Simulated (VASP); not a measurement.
A run of VASP 6.6.1:

INCAR

```
SYSTEM = WC
PREC = Accurate
ENCUT = 520
EDIFF = 1E-6
ISMEAR = 0
SIGMA = 0.15
LREAL = .FALSE.
LASPH = .TRUE.
NELM = 60
ALGO = Normal
ISIF = 2
LWAVE = .FALSE.
LCHARG = .FALSE.
GGA = PS
NBANDS = 16
```

KPOINTS

```
Automatic mesh
0
G
  18 18 16
  0 0 0
```

File POSCAR:

```
WC
1.0
    2.9005014360      0.0000000000      0.0000000000
   -1.4502507180      2.5119079273      0.0000000000
    0.0000000000      0.0000000000      2.8290000000
W C
1 1
Direct
   -0.0888587827     -0.0398103764      0.0000000000
    0.6666666667      0.3333333333      0.5000000000
```

Potentials or basis: VASP PAW PBE potentials, release 64 (W_sv, C).

Command:

```sh
$ cat potpaw_PBE.64/W_sv/POTCAR potpaw_PBE.64/C/POTCAR > POTCAR
$ mpirun -np 1 vasp_std > vasp.out
```

Hardware: 1 thread of Intel(R) Xeon(R) 6975P-C (Granite Rapids), on a shared host.

Question: Estimate the wall time of this run.

Answer: It took 120 s on 1 thread of Intel(R) Xeon(R) 6975P-C (Granite Rapids), with other jobs on the host, peak memory 0.55 GiB. Counts: scf iterations 12, k points 1476.
